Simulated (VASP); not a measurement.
The system is SiC5.

```
Si C
1.0
     4.27267    0.00000    0.00000
    -2.13634    3.70024    0.00000
     0.00000    0.00000    5.82393
Si C
1 5
Direct
  0.00000 0.00000 0.00000
  0.33333 0.66667 0.60780
  0.66667 0.33333 0.60780
  0.66667 0.33333 0.39220
  0.33333 0.66667 0.39220
  0.00000 0.00000 0.50000
```

The cell was generated, and may not be a known phase.

```yaml
Program: VASP 6.6.1
Task: relaxation of cell and atoms
Functional: PBE
Potentials_or_basis: VASP PAW PBE potentials, release 64 (Si, C)
Cutoff: 600 eV
k_mesh: 4 × 4 × 3
Occupations: gaussian, width 0.2 eV
Spin: no spin polarisation
```

At the start: pressure -2.8 GPa; volume 15.35 Å³/atom.

Question: How do energy, volume and symmetry change on relaxing?

Answer: Over 29 steps the energy falls by 579.5 meV/atom and the volume is 8.93 Å³/atom (-41.8 %); space group P6/mmm (No. 191, to 0.1 Å) before and after.

The path:
```tsv
step	energy change (eV)	largest force (eV/Å)	pressure (GPa)	volume (Å³)
1	0.0000	4.9563	-2.75	92.08
2	2.0269	3.0088	-28.53	88.55
3	1.0523	3.6432	-23.43	89.75
4	0.0911	3.3292	-17.57	90.69
5	-0.3493	0.9108	-11.88	91.39
6	-0.3653	0.2562	-9.87	91.58
7	-0.3673	0.0704	-10.42	91.53
8	-1.2070	0.6274	-7.76	80.39
9	-2.0862	8.1154	26.98	52.04
10	-2.1728	7.7014	27.14	51.44
11	-2.3673	6.4500	28.82	49.67
12	-2.5609	5.6536	31.55	46.25
13	-2.1860	5.0122	51.71	39.85
14	-2.4476	4.9185	40.47	43.64
15	-2.4820	5.3860	37.59	44.65
16	-2.6314	4.7179	33.36	45.14
17	-2.9677	2.9294	21.82	46.64
18	-3.2116	0.2017	3.71	49.73
19	-3.2281	0.2138	3.45	49.82
20	-3.2739	0.2568	2.75	50.09
21	-3.3467	0.3343	1.67	50.61
22	-3.4398	0.0210	1.83	51.65
23	-3.4056	0.2771	2.90	53.63
24	-3.4701	0.1007	2.02	52.54
25	-3.4706	0.0749	2.01	52.45
26	-3.4728	0.2144	0.40	52.79
27	-3.4729	0.1829	0.58	52.75
28	-3.4751	0.1210	0.36	53.04
29	-3.4769	0.0106	0.05	53.57
```

Final structure:
```cif
data_structure
_symmetry_space_group_name_H-M 'P 1'
_symmetry_Int_Tables_number 1
_cell_length_a 3.9220
_cell_length_b 3.9220
_cell_length_c 4.0211
_cell_angle_alpha 90.000
_cell_angle_beta 90.000
_cell_angle_gamma 120.000
_cell_volume 53.57
loop_
_atom_site_label
_atom_site_type_symbol
_atom_site_fract_x
_atom_site_fract_y
_atom_site_fract_z
_atom_site_occupancy
Si1 Si 0.00000 0.00000 0.00000 1
C1 C 0.33333 0.66667 0.66983 1
C2 C 0.66667 0.33333 0.66983 1
C3 C 0.66667 0.33333 0.33017 1
C4 C 0.33333 0.66667 0.33017 1
C5 C 0.00000 0.00000 0.50000 1
```

Caveat: the k points lie up to 0.52 Å⁻¹ apart in the final cell, too coarse for converged energies and pressures of a metal; the volume moved by over 15 % at a fixed basis, so the end points are rough.

Time and hardware: the PBE cell relaxation behind this (6 atoms in its input) took 11 min of wall time on one MPI rank of Intel Xeon 8481C. Launch command: `mpirun -np 1 vasp_std > vasp.out`. The host was shared, so the time is rough.
